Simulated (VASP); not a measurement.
# Rb (Fm-3m) in VASP: single point with r2SCAN

Aim: the single point of Rb with r2SCAN.

All numbers are computed with VASP 6.6.1; they aren't measurements. Logs are shortened: lines on timing, memory, paths and dates and some standing lists are left out, and cuts for length are marked.

### Step 1. The cell of the first run

It takes space group Fm-3m (No. 225, cubic). Conventional cell: a = 6.437 Å, b = 6.437 Å, c = 6.437 Å, α = 90.00°, β = 90.00°, γ = 90.00°.

This isn't the form of Rb at room conditions, which is bcc.

### Step 2. Single point, r2SCAN

POSCAR reads:

```
Rb
1.0
    0.0000000000      3.2185080000      3.2185080000
    3.2185080000      0.0000000000      3.2185080000
    3.2185080000      3.2185080000      0.0000000000
Rb
1
Direct
    0.0000000000      0.0000000000      0.0000000000
```

INCAR.step1 reads:

```
  PREC = Accurate
  ENCUT = 550
  ISMEAR = 0
  SIGMA = 0.0116
  LREAL = False
  LASPH = True
  NELM = 120
  NBANDS = 10
  GGA = PE
  ALGO = Normal
  EDIFF = 1E-5
  LWAVE = True
  LCHARG = False
  GGA_COMPAT = False
```

INCAR.step2 reads:

```
  PREC = Accurate
  ENCUT = 550
  EDIFF = 1E-6
  ISMEAR = 0
  SIGMA = 0.0116
  LREAL = False
  LASPH = True
  NELM = 120
  ALGO = Normal
  ISIF = 2
  LWAVE = False
  LCHARG = False
  METAGGA = R2SCAN
  LMIXTAU = True
  NBANDS = 10
  ISTART = 1
  GGA_COMPAT = False
```

KPOINTS reads:

```
Automatic mesh
0
Gamma
  7 7 7
```

Potentials or basis: VASP PAW PBE potentials, release 64 (Rb_sv).

Run with:

```bash
$ cat potpaw_PBE.64/Rb_sv/POTCAR > POTCAR
$ cp INCAR.step1 INCAR
$ mpirun -np 1 vasp_std > vasp.out
$ cp INCAR.step2 INCAR
$ mpirun -np 1 vasp_std > vasp.out
```

OUTCAR:

```text
PREC = Accurate
   ENCUT = 550
   EDIFF = 1E-6
   ISMEAR = 0
   LREAL = False
   LASPH = True
   NELM = 120
   ISIF = 2
   METAGGA = R2SCAN
   ISTART = 1

 ion  position               nearest neighbor table
   1  0.000  0.000  0.000-

  LATTYP: Found a face centered cubic cell.
 ALAT       =     6.4370160000

  Lattice vectors:

 A1 = (   0.0000000000,   3.2185080000,   3.2185080000)
 A2 = (   3.2185080000,   0.0000000000,   3.2185080000)
 A3 = (   3.2185080000,   3.2185080000,   0.0000000000)

Analysis of symmetry for initial positions (statically):
=====================================================================
 Subroutine PRICEL returns:
 Original cell was already a primitive cell.

 Routine SETGRP: Setting up the symmetry group for a
 face centered cubic supercell.

 Subroutine GETGRP returns: Found 48 space group operations
 (whereof 48 operations were pure point group operations)
 out of a pool of 48 trial point group operations.

The static configuration has the point symmetry O_h .

Analysis of symmetry for dynamics (positions and initial velocities):
=====================================================================
 Subroutine PRICEL returns:
 Original cell was already a primitive cell.

 Routine SETGRP: Setting up the symmetry group for a
 face centered cubic supercell.

 Subroutine GETGRP returns: Found 48 space group operations
 (whereof 48 operations were pure point group operations)
 out of a pool of 48 trial point group operations.

The dynamic configuration has the point symmetry O_h .

 Subroutine INISYM returns: Found 48 space group operations
 (whereof 48 operations are pure point group operations),
 and found     1 'primitive' translations

----------------------------------------------------------------------------------------

                                     Primitive cell

  volume of cell :      66.6797

  direct lattice vectors                    reciprocal lattice vectors
     0.000000000  3.218508000  3.218508000    -0.155351486  0.155351486  0.155351486
     3.218508000  0.000000000  3.218508000     0.155351486 -0.155351486  0.155351486
     3.218508000  3.218508000  0.000000000     0.155351486  0.155351486 -0.155351486

  length of vectors
     4.551657664  4.551657664  4.551657664     0.269076667  0.269076667  0.269076667

  position of ions in fractional coordinates (direct lattice)
     0.000000000  0.000000000  0.000000000

  ion indices of the primitive-cell ions
   primitive index   ion index
                 1           1

----------------------------------------------------------------------------------------

 KPOINTS: Automatic mesh

Automatic generation of k-mesh.
 Grid dimensions read from file:
 generate k-points for:    7    7    7

 Generating k-lattice:

  Cartesian coordinates                     Fractional coordinates (reciprocal lattice)
    -0.022193069  0.022193069  0.022193069     0.142857143  0.000000000  0.000000000
     0.022193069 -0.022193069  0.022193069     0.000000000  0.142857143  0.000000000
     0.022193069  0.022193069 -0.022193069     0.000000000  0.000000000  0.142857143

  Length of vectors
     0.038439524  0.038439524  0.038439524

  Shift w.r.t. Gamma in fractional coordinates (k-lattice)
     0.000000000  0.000000000  0.000000000

 Subroutine IBZKPT returns following result:
 ===========================================

 Found     20 irreducible k-points:

 Following reciprocal coordinates:
            Coordinates               Weight
  0.000000  0.000000  0.000000      1.000000
  0.142857  0.000000  0.000000      8.000000
  0.285714  0.000000  0.000000      8.000000
  0.428571  0.000000  0.000000      8.000000
  0.142857  0.142857  0.000000      6.000000
  0.285714  0.142857  0.000000     24.000000
[... 12 lines left out ...]
 -0.428571  0.428571  0.142857     24.000000
 -0.285714  0.428571  0.142857     24.000000
   k-points           NKPTS =     20   k-points in BZ     NKDIM =     20   number of bands    NBANDS=     10
   number of dos      NEDOS =    301   number of ions     NIONS =      1
   total plane-waves  NPLWV =  46656
   dimension x,y,z NGX =    36 NGY =   36 NGZ =   36
   dimension x,y,z NGXF=    72 NGYF=   72 NGZF=   72
   ions per type =               1
   NGX,Y,Z   is equivalent  to a cutoff of  13.15, 13.15, 13.15 a.u.
   NGXF,Y,Z  is equivalent  to a cutoff of  26.30, 26.30, 26.30 a.u.
 SYSTEM =  unknown system
   PREC   = accura    normal or accurate (medium, high low for compatibility)
   ISTART =      1    job   : 0-new  1-cont  2-samecut
   ICHARG =      0    charge: 1-file 2-atom 10-const
   ISPIN  =      1    spin polarized calculation?
   LNONCOLLINEAR =      F non collinear calculations
   LSORBIT =      F    spin-orbit coupling
   LASPH  =      T    aspherical Exc in radial PAW
   ENCUT  =  550.0 eV  40.42 Ry    6.36 a.u.   8.70  8.70  8.70*2*pi/ulx,y,z
   NELM   =    120;   NELMIN=  2; NELMDL=  0     # of ELM steps
   EDIFF  = 0.1E-05   stopping-criterion for ELM
   LREAL  =      F    real-space projection
   EDIFFG = 0.1E-04   stopping-criterion for IOM
   NSW    =      0    number of steps for IOM
   IBRION =     -1    ionic relax: 0-MD 1-quasi-New 2-CG
   NFREE  =      0    steps in history (QN), initial steepest desc. (CG)
   ISIF   =      2    stress and relaxation
   ISYM   =      2    0-nonsym 1-usesym 2-fastsym
   POTIM  = 0.5000    time-step for ionic-motion
   TEBEG  =    0.0;   TEEND  =   0.0 temperature during run
   PSTRESS=    0.0 pullay stress
   NELECT =       9.0000    total number of electrons
   NUPDOWN=      -1.0000    fix difference up-down
   EMIN   =  10.00;   EMAX   =-10.00  energy-range for DOS
   EFERMI =   0.00;   METHOD = LEGACY
   ISMEAR =     0;   SIGMA  =   0.01  broadening in eV -4-tet -1-fermi 0-gaus
   EFERMI_NEDOS =   21; number of points for ismear=-14 and -15
   IALGO  =     38    algorithm
   IMIX   =      4    mixing-type and parameters
     AMIX     =   0.40;   BMIX     =  1.00
     AMIX_MAG =   1.60;   BMIX_MAG =  1.00
  volume/ion in A,a.u.               =      66.68       449.98
  Fermi-wavevector in a.u.,A,eV,Ry     =   0.839765  1.586926  9.594899  0.705205
  Thomas-Fermi vector in A             =   1.954037
   LORBIT       =      0    0 simple, 1 ext, 2 COOP (PROOUT), +10 PAW based schemes
   METAGGA = R2SCAN    functional components
   LHFCALC =     F    Hartree Fock is set to
   AEXX    =    0.0000 exact exchange contribution
   IVDW    =     0    specifies the selected vdW correction
   LEPSILON=     F    determine dielectric tensor
   LRPA    =     F    only Hartree local field effects (RPA)
 non-spin polarized calculation
 Gauss-broadening in eV      SIGMA  =   0.01
  energy-cutoff  :      550.00
  volume of cell :       66.68
 maximum number of plane-waves:      1968
   NGX = 17   NGY = 17   NGZ = 17

 number of electron       9.0000000 magnetization

 Free energy of the ion-electron system (eV)
  ---------------------------------------------------
  ext. energy  EPLUGINS =         0.00000000
  ---------------------------------------------------
  free energy    TOTEN  =       -13.80907576 eV

  energy without entropy =      -13.80896378  energy(sigma->0) =      -13.80901977

 E-fermi :   1.1063     XC(G=0):  -6.5665

 val. band max:        0.7420683388   @ k =   0.4286   0.2857   0.0000
 cond. band min:       1.1080524789   @ k =   0.4286   0.4286   0.0000
 fundamental gap:      0.3659841401
 Fermi energy:         1.1063264529

 k-point     1 :       0.0000    0.0000    0.0000
  band No.  band energies     occupation
      1     -29.0799      2.00000
      2     -12.5133      2.00000
      3     -12.5133      2.00000
      4     -12.5133      2.00000
      5      -1.5839      2.00000
      6       5.1409      0.00000
      7       5.1409      0.00000
      8       5.1409      0.00000
      9       6.9242      0.00000
     10       6.9242      0.00000

 k-point     2 :       0.1429    0.0000    0.0000
  band No.  band energies     occupation
      1     -29.0766      2.00000
      2     -12.5663      2.00000
      3     -12.5196      2.00000
      4     -12.5196      2.00000
      5      -1.2674      2.00000
      6       4.4167      0.00000
      7       5.2560      0.00000
      8       5.2560      0.00000
      9       6.6262      0.00000
     10       6.6263      0.00000

 k-point     3 :       0.2857    0.0000    0.0000
  band No.  band energies     occupation
      1     -29.0693      2.00000
      2     -12.6816      2.00000
      3     -12.5336      2.00000
      4     -12.5336      2.00000
      5      -0.4091      2.00000
      6       3.2624      0.00000
      7       5.1478      0.00000
      8       5.1478      0.00000
      9       6.8512      0.00000
     10       6.8513      0.00000

 k-point     4 :       0.4286    0.0000    0.0000
  band No.  band energies     occupation
      1     -29.0633      2.00000
      2     -12.7704      2.00000
      3     -12.5448      2.00000
      4     -12.5448      2.00000
      5       0.7217      2.00000
      6       2.1405      0.00000
      7       4.8677      0.00000
      8       4.8677      0.00000
      9       7.6284      0.00000
     10       7.8436      0.00000
[... 170 lines left out ...]
 k-point    18 :      -0.4286    0.2857    0.1429
  band No.  band energies     occupation
      1     -29.0596      2.00000
      2     -12.7292      2.00000
      3     -12.6280      2.00000
      4     -12.5719      2.00000
      5       1.3268      0.00000
      6       2.4008      0.00000
      7       3.4145      0.00000
      8       5.2457      0.00000
      9       6.9070      0.00000
     10       7.8090      0.00000

 k-point    19 :      -0.4286    0.4286    0.1429
  band No.  band energies     occupation
      1     -29.0577      2.00000
      2     -12.7307      2.00000
      3     -12.6309      2.00000
      4     -12.6006      2.00000
      5       1.4386      0.00000
      6       2.7792      0.00000
      7       2.9500      0.00000
      8       5.3823      0.00000
      9       7.0627      0.00000
     10       8.0533      0.00000

 k-point    20 :      -0.2857    0.4286    0.1429
  band No.  band energies     occupation
      1     -29.0572      2.00000
      2     -12.6963      2.00000
      3     -12.6805      2.00000
      4     -12.5963      2.00000
      5       1.9094      0.00000
      6       2.5882      0.00000
      7       2.8164      0.00000
      8       4.9041      0.00000
      9       7.1896      0.00000
     10       7.7548      0.00000

------------------------ aborting loop because EDIFF is reached ----------------------------------------

  FORCE on cell =-STRESS in cart. coord.  units (eV):
  Direction    XX          YY          ZZ          XY          YZ          ZX
  --------------------------------------------------------------------------------------
  -------------------------------------------------------------------------------------
  Total        0.7213166      0.7213166      0.7213166      0.0000000      0.0000000     -0.0000000
  in kB       17.3317633     17.3317633     17.3317633      0.0000000      0.0000000     -0.0000000
  external PRESSURE =      17.3317633 kB  Pullay stress =       0.0000000 kB

 VOLUME and BASIS-vectors are now :
 -----------------------------------------------------------------------------
  energy-cutoff  :      550.00
  volume of cell :       66.68
      direct lattice vectors                 reciprocal lattice vectors
     0.000000000  3.218508000  3.218508000    -0.155351486  0.155351486  0.155351486
     3.218508000  0.000000000  3.218508000     0.155351486 -0.155351486  0.155351486
     3.218508000  3.218508000  0.000000000     0.155351486  0.155351486 -0.155351486

 POSITION                                       TOTAL-FORCE (eV/Angst)
 -----------------------------------------------------------------------------------
      0.00000      0.00000      0.00000         0.000000      0.000000      0.000000
 -----------------------------------------------------------------------------------
    total drift:                               -0.000000      0.000000      0.000000

  FREE ENERGIE OF THE ION-ELECTRON SYSTEM (eV)
  ---------------------------------------------------
  free  energy   TOTEN  =       -13.8090757551 eV

  energy  without entropy=      -13.8089637792  energy(sigma->0) =      -13.80901977
```

Run time: 51 s. Hardware: 1 thread of Intel Xeon (Emerald Rapids), shared host; peak memory 0.21 GiB.

What came out:

```
Free energy            : -13.8091 eV
Pressure               : 1.7 GPa
Band gap on the k mesh : zero (an odd number of electrons rules out a gap without spin polarisation)
```

Caveat: the PAW data sets were made with another functional, which shifts forces and pressure a little.

The gap in the log of VASP goes by the Fermi energy; the results here count the filled bands.